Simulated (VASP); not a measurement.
Crystal: CaF2.

```
Ca F
1.0
     0.00000    2.78456    2.78456
     2.78456    0.00000    2.78456
     2.78456    2.78456    0.00000
Ca F
1 2
Direct
  0.00000 0.00000 0.00000
  0.75000 0.75000 0.75000
  0.25000 0.25000 0.25000
```

Base run:

* Program: VASP 6.6.1
* Functional: LDA
* Potentials or basis: VASP PAW LDA potentials, release 64 (Ca_sv, F)
* Cutoff: 600 eV
* k mesh: 8 × 8 × 8
* Occupations: fermi-dirac, width 0.05 eV
* Spin: no spin polarisation

Its results: band gap on the k mesh 6.58 eV (least direct gap 6.83 eV); pressure -9.8 GPa.

Q: The run is repeated on the same cell with these changes: functional from LDA to PBEsol; potentials or basis from VASP PAW LDA potentials, release 64 (Ca_sv, F) to VASP PAW PBE potentials, release 64 (Ca_sv, F). What comes out?

A: Band gap on the k mesh 6.77 eV (least direct gap 7.02 eV); pressure -5.7 GPa.

Caveats: the cell stands under tension; the PAW data sets were made with another functional, which shifts forces and pressure a little (at least some runs).

A k mesh can miss the band edges.

Wall times with 3 atoms in the input: LDA single point, 34 s; PBEsol single point, 42 s. They ran on one MPI rank of Intel Xeon 8259CL. Launch command: `mpirun -np 1 vasp_std > vasp.out`. Each time covers all that its run computed. The hosts were shared with other jobs.
